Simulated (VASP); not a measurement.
# SnS2 (P-3m1) in VASP: dielectric tensor with PBE

Aim: the dielectric tensor of SnS2 with PBE.

Program: VASP 6.6.1. These are calculated values, not measurements. Logs are shortened: lines on timing, memory, paths and dates and some standing lists are left out, and cuts for length are marked.

## (1) The cell of the first run

Symmetry: P-3m1, No. 164, trigonal system. The conventional cell has a = 3.639 Å, b = 3.639 Å, c = 5.868 Å, α = 90.00°, β = 90.00°, γ = 120.00°. Within 3.4 Å of Sn (site symmetry -3m) lie 6 S at 2.56 Å. S (site symmetry 3m) has 3 Sn at 2.56 Å within 3.4 Å.

## (2) Dielectric tensor, PBE

INCAR reads:

```
SYSTEM = SnS2
PREC = Accurate
ENCUT = 400
EDIFF = 1E-8
ISMEAR = 0
SIGMA = 0.01
LREAL = .FALSE.
LASPH = .TRUE.
NELM = 120
ALGO = Normal
ISIF = 2
LWAVE = .FALSE.
LCHARG = .FALSE.
GGA = PE
LEPSILON = .TRUE.
GGA_COMPAT = .FALSE.
```

KPOINTS reads:

```
Automatic mesh
0
G
  5 5 3
  0 0 0
```

POSCAR reads:

```
SnS2
1.0
    3.6390000000      0.0000000000      0.0000000000
   -1.8195000000      3.1514660000      0.0000000000
    0.0000000000      0.0000000000      5.8680000000
Sn S
1 2
Direct
    0.0000000000      0.0000000000      0.0000000000
    0.3333333333      0.6666666667      0.2500000000
    0.6666666667      0.3333333333      0.7500000000
```

Potentials or basis: VASP PAW PBE potentials, release 64 (Sn_d, S).

Command:

```sh
cat potpaw_PBE.64/Sn_d/POTCAR potpaw_PBE.64/S/POTCAR > POTCAR
mpirun -np 1 vasp_std > vasp.out
```

OUTCAR:

```text
SYSTEM = SnS2
   PREC = Accurate
   ENCUT = 400
   EDIFF = 1E-8
   ISMEAR = 0
   LREAL = .FALSE.
   LASPH = .TRUE.
   NELM = 120
   ISIF = 2
   GGA = PE
   LEPSILON = .TRUE.

 ion  position               nearest neighbor table
   1  0.000  0.000  0.000-   2 2.56   3 2.56   3 2.56   2 2.56   3 2.56   2 2.56
   2  0.333  0.667  0.250-   1 2.56   1 2.56   1 2.56
   3  0.667  0.333  0.750-   1 2.56   1 2.56   1 2.56

  LATTYP: Found a hexagonal cell.
 ALAT       =     3.6390000000
 C/A-ratio  =     1.6125309151

  Lattice vectors:

 A1 = (   3.6390000000,   0.0000000000,   0.0000000000)
 A2 = (  -1.8195000000,   3.1514660000,   0.0000000000)
 A3 = (   0.0000000000,   0.0000000000,   5.8680000000)

Analysis of symmetry for initial positions (statically):
=====================================================================
 Subroutine PRICEL returns:
 Original cell was already a primitive cell.

 Routine SETGRP: Setting up the symmetry group for a
 hexagonal supercell.

 Subroutine GETGRP returns: Found 12 space group operations
 (whereof 12 operations were pure point group operations)
 out of a pool of 24 trial point group operations.

The static configuration has the point symmetry D_3d.

Analysis of symmetry for dynamics (positions and initial velocities):
=====================================================================
 Subroutine PRICEL returns:
 Original cell was already a primitive cell.

 Routine SETGRP: Setting up the symmetry group for a
 hexagonal supercell.

 Subroutine GETGRP returns: Found 12 space group operations
 (whereof 12 operations were pure point group operations)
 out of a pool of 24 trial point group operations.

The dynamic configuration has the point symmetry D_3d.

 Subroutine INISYM returns: Found 12 space group operations
 (whereof 12 operations are pure point group operations),
 and found     1 'primitive' translations

----------------------------------------------------------------------------------------

                                     Primitive cell

  volume of cell :      67.2953

  direct lattice vectors                    reciprocal lattice vectors
     3.639000000  0.000000000  0.000000000     0.274800769  0.158656321  0.000000000
    -1.819500000  3.151466000  0.000000000     0.000000000  0.317312641  0.000000000
     0.000000000  0.000000000  5.868000000     0.000000000  0.000000000  0.170415815

  length of vectors
     3.639000000  3.638999615  5.868000000     0.317312608  0.317312641  0.170415815

  position of ions in fractional coordinates (direct lattice)
     0.000000000  0.000000000  0.000000000
     0.333333333  0.666666667  0.250000000
     0.666666667  0.333333333  0.750000000

  ion indices of the primitive-cell ions
   primitive index   ion index
                 1           1
                 2           2
                 3           3

----------------------------------------------------------------------------------------

 KPOINTS: Automatic mesh

Automatic generation of k-mesh.
 Grid dimensions read from file:
 generate k-points for:    5    5    3

 Generating k-lattice:

  Cartesian coordinates                     Fractional coordinates (reciprocal lattice)
     0.054960154  0.031731264  0.000000000     0.200000000  0.000000000  0.000000000
     0.000000000  0.063462528  0.000000000     0.000000000  0.200000000  0.000000000
     0.000000000  0.000000000  0.056805272     0.000000000  0.000000000  0.333333333

  Length of vectors
     0.063462522  0.063462528  0.056805272

  Shift w.r.t. Gamma in fractional coordinates (k-lattice)
     0.000000000  0.000000000  0.000000000

 Subroutine IBZKPT returns following result:
 ===========================================

 Found     12 irreducible k-points:

 Following reciprocal coordinates:
            Coordinates               Weight
  0.000000  0.000000  0.000000      1.000000
  0.200000  0.000000  0.000000      6.000000
  0.400000 -0.000000  0.000000      6.000000
  0.200000  0.200000  0.000000      6.000000
  0.400000  0.200000  0.000000      6.000000
  0.000000  0.000000  0.333333      2.000000
  0.200000  0.000000  0.333333      6.000000
  0.000000  0.200000  0.333333      6.000000
  0.400000 -0.000000  0.333333      6.000000
  0.000000  0.400000  0.333333      6.000000
  0.200000  0.200000  0.333333     12.000000
  0.400000  0.200000  0.333333     12.000000
   k-points           NKPTS =     12   k-points in BZ     NKDIM =     12   number of bands    NBANDS=     17
   number of dos      NEDOS =    301   number of ions     NIONS =      3
   total plane-waves  NPLWV =  23040
   dimension x,y,z NGX =    24 NGY =   24 NGZ =   40
   dimension x,y,z NGXF=    48 NGYF=   48 NGZF=   80
   ions per type =               1   2
   NGX,Y,Z   is equivalent  to a cutoff of  10.96, 10.96, 11.33 a.u.
   NGXF,Y,Z  is equivalent  to a cutoff of  21.93, 21.93, 22.66 a.u.
 SYSTEM =  SnS2
   PREC   = accura    normal or accurate (medium, high low for compatibility)
   ISTART =      0    job   : 0-new  1-cont  2-samecut
   ICHARG =      2    charge: 1-file 2-atom 10-const
   ISPIN  =      1    spin polarized calculation?
   LNONCOLLINEAR =      F non collinear calculations
   LSORBIT =      F    spin-orbit coupling
   LASPH  =      T    aspherical Exc in radial PAW
   ENCUT  =  400.0 eV  29.40 Ry    5.42 a.u.   5.93  5.93  9.57*2*pi/ulx,y,z
   NELM   =    120;   NELMIN=  2; NELMDL= -5     # of ELM steps
   EDIFF  = 0.1E-07   stopping-criterion for ELM
   LREAL  =      F    real-space projection
   EDIFFG = 0.1E-06   stopping-criterion for IOM
   NSW    =      0    number of steps for IOM
   IBRION =     -1    ionic relax: 0-MD 1-quasi-New 2-CG
   NFREE  =      0    steps in history (QN), initial steepest desc. (CG)
   ISIF   =      2    stress and relaxation
   ISYM   =      2    0-nonsym 1-usesym 2-fastsym
   POTIM  = 0.5000    time-step for ionic-motion
   TEBEG  =    0.0;   TEEND  =   0.0 temperature during run
   PSTRESS=    0.0 pullay stress
   NELECT =      26.0000    total number of electrons
   NUPDOWN=      -1.0000    fix difference up-down
   EMIN   =  10.00;   EMAX   =-10.00  energy-range for DOS
   EFERMI =   0.00;   METHOD = LEGACY
   ISMEAR =     0;   SIGMA  =   0.01  broadening in eV -4-tet -1-fermi 0-gaus
   EFERMI_NEDOS =   21; number of points for ismear=-14 and -15
   IALGO  =     38    algorithm
   IMIX   =      4    mixing-type and parameters
     AMIX     =   0.40;   BMIX     =  1.00
     AMIX_MAG =   1.60;   BMIX_MAG =  1.00
  volume/ion in A,a.u.               =      22.43       151.38
  Fermi-wavevector in a.u.,A,eV,Ry     =   1.192352  2.253218 19.343436  1.421702
  Thomas-Fermi vector in A             =   2.328392
   LORBIT       =      0    0 simple, 1 ext, 2 COOP (PROOUT), +10 PAW based schemes
   GGA     = PE    functional components
   LHFCALC =     F    Hartree Fock is set to
   AEXX    =    0.0000 exact exchange contribution
   IVDW    =     0    specifies the selected vdW correction
   LEPSILON=     T    determine dielectric tensor
   LRPA    =     F    only Hartree local field effects (RPA)
 non-spin polarized calculation
 Gauss-broadening in eV      SIGMA  =   0.01
  energy-cutoff  :      400.00
  volume of cell :       67.30
 maximum number of plane-waves:      1237
 NGX is ok and might be reduce to    24

--------------------------------------- Ionic step        1  -------------------------------------------

 number of electron      25.9999997 magnetization

 E-fermi :   4.8639     XC(G=0):  -9.6578

 val. band max:        4.8025483962   @ k =   0.0000   0.0000   0.0000
 cond. band min:       6.2797457504   @ k =   0.0000   0.4000   0.3333
 fundamental gap:      1.4771973542
 Fermi energy:         4.8639309828

 k-point     1 :       0.0000    0.0000    0.0000
  band No.  band energies     occupation
      1     -16.1459      2.00000
      2     -16.1459      2.00000
      3     -16.1032      2.00000
      4     -16.0741      2.00000
      5     -16.0741      2.00000
      6      -9.0567      2.00000
[... 9 lines left out ...]
     16      10.2627      0.00000
     17      10.2627      0.00000
[... 201 lines left out ...]
 k-point    12 :       0.4000    0.2000    0.3333
  band No.  band energies     occupation
      1     -16.2022      2.00000
      2     -16.1387      2.00000
      3     -16.0961      2.00000
      4     -16.0533      2.00000
      5     -16.0460      2.00000
      6      -6.8088      2.00000
[... 9 lines left out ...]
     16      10.8133      0.00000
     17      11.5993      0.00000

  FORCE on cell =-STRESS in cart. coord.  units (eV):
  Direction    XX          YY          ZZ          XY          YZ          ZX
  --------------------------------------------------------------------------------------
  -------------------------------------------------------------------------------------
  Total        1.8726291      1.8726286      1.6240837      0.0000000      0.0000000      0.0000000
  in kB       44.5838491     44.5838365     38.6664401      0.0000000      0.0000000      0.0000000
  external PRESSURE =      42.6113752 kB  Pullay stress =       0.0000000 kB

 VOLUME and BASIS-vectors are now :
 -----------------------------------------------------------------------------
  energy-cutoff  :      400.00
  volume of cell :       67.30
      direct lattice vectors                 reciprocal lattice vectors
     3.639000000  0.000000000  0.000000000     0.274800769  0.158656321  0.000000000
    -1.819500000  3.151466000  0.000000000     0.000000000  0.317312641  0.000000000
     0.000000000  0.000000000  5.868000000     0.000000000  0.000000000  0.170415815

 POSITION                                       TOTAL-FORCE (eV/Angst)
 -----------------------------------------------------------------------------------
      0.00000      0.00000      0.00000         0.000000      0.000000      0.000000
     -0.00000      2.10098      1.46700         0.000000      0.000000      0.216963
      1.81950      1.05049      4.40100        -0.000000     -0.000000     -0.216963
 -----------------------------------------------------------------------------------
    total drift:                               -0.000000      0.000000      0.000000

  FREE ENERGIE OF THE ION-ELECTRON SYSTEM (eV)
  ---------------------------------------------------
  free  energy   TOTEN  =       -13.1166621550 eV

  energy  without entropy=      -13.1166621550  energy(sigma->0) =      -13.11666215

 HEAD OF MICROSCOPIC STATIC DIELECTRIC TENSOR (INDEPENDENT PARTICLE, excluding Hartree and local field effects)
 ------------------------------------------------------
           9.862439     0.000000     0.000000
          -0.000000     9.862436    -0.000000
           0.000000     0.000000     8.995961
 ------------------------------------------------------

 Free energy of the ion-electron system (eV)
  ---------------------------------------------------
  ---------------------------------------------------
  free energy    TOTEN  =        -1.66042310 eV

  energy without entropy =       -1.66042310

------------------------ aborting loop because EDIFF is reached ----------------------------------------

--------------------------------------- Ionic step        2  -------------------------------------------

------------------------ aborting loop because EDIFF is reached ----------------------------------------

--------------------------------------- Ionic step        3  -------------------------------------------

 Free energy of the ion-electron system (eV)
  ---------------------------------------------------
  ---------------------------------------------------
  free energy    TOTEN  =        -1.14319656 eV

  energy without entropy =       -1.14319656

------------------------ aborting loop because EDIFF is reached ----------------------------------------

 PIEZOELECTRIC TENSOR FIELD DIRECTION 3  (e Angst)
 -----------------------------------------------------------------------------
     0.00407  0.00000  0.00000           (  0.00001  0.00000  0.00000)
     0.00000  0.00407  0.00000           (  0.00000  0.00001  0.00000)
     0.00000 -0.00000 -0.00692           (  0.00000 -0.00000 -0.00001)

 PIEZOELECTRIC TENSOR FIELD DIRECTION 3  (C/m^2)
 -----------------------------------------------------------------------------
     0.00097  0.00000  0.00000
     0.00000  0.00097  0.00000
     0.00000 -0.00000 -0.00165

 MACROSCOPIC STATIC DIELECTRIC TENSOR (including local field effects in DFT)
 ------------------------------------------------------
           9.256700     0.000000     0.000000
          -0.000000     9.256697     0.000000
           0.000000    -0.000000     6.719015
 ------------------------------------------------------

 PIEZOELECTRIC TENSOR (including local field effects)  for field in x, y, z        (e  Angst)
          XX          YY          ZZ          XY          YZ          ZX
  --------------------------------------------------------------------------------
  x     0.00000     0.00000     0.00000     0.00000     0.00000     0.00000
  y     0.00000     0.00000     0.00000     0.00000     0.00000     0.00000
  z     0.00000     0.00000     0.00000     0.00000     0.00000     0.00000

 PIEZOELECTRIC TENSOR (including local field effects)  for field in x, y, z        (C/m^2)
          XX          YY          ZZ          XY          YZ          ZX
  --------------------------------------------------------------------------------
  x     0.00000     0.00000     0.00000     0.00000     0.00000     0.00000
  y     0.00000     0.00000     0.00000     0.00000     0.00000     0.00000
  z     0.00000     0.00000     0.00000     0.00000     0.00000     0.00000

 BORN EFFECTIVE CHARGES (including local field effects) (in |e|, cummulative output)
 ---------------------------------------------------------------------------------
 ion    1
    1     5.07226     0.00000     0.00000
    2     0.00000     5.07226     0.00000
    3     0.00000    -0.00000     1.88273
 ion    2
    1    -2.53613     0.00000     0.00000
    2    -0.00000    -2.53613     0.00000
    3    -0.00000    -0.00000    -0.94137
 ion    3
    1    -2.53613     0.00000     0.00000
    2     0.00000    -2.53613     0.00000
    3    -0.00000    -0.00000    -0.94137
```

It took 2.2 min on 1 thread of Intel Xeon Platinum 8259CL at 2.50GHz (Skylake/Cascade Lake), shared host; peak memory 0.19 GiB.

What came out:

| Item | Value |
| --- | --- |
| Band gap on the k mesh | 1.48 eV (least direct gap 2.01 eV) |
| Electronic dielectric tensor (diagonal) | 9.26, 9.26, 6.72 |
| Born charges (mean of the diagonal) | Sn +4.01; S -2.00 e |

Electronic dielectric tensor:
```
9.26 0.00 0.00
0.00 9.26 0.00
0.00 0.00 6.72
```

Born effective charge tensors (e):
atom 1, Sn
```
5.07 0.00 0.00
0.00 5.07 0.00
0.00 0.00 1.88
```
atom 2, S
```
-2.54  0.00  0.00
 0.00 -2.54  0.00
 0.00  0.00 -0.94
```
atom 3, S
```
-2.54  0.00  0.00
 0.00 -2.54  0.00
 0.00  0.00 -0.94
```

Caveat: spin-orbit coupling is left out, which moves the levels of the heavy elements; this functional lacks dispersion, which binds layers or chains, so the pressure and a relaxed spacing across them are unreliable. A k mesh can miss the band edges.
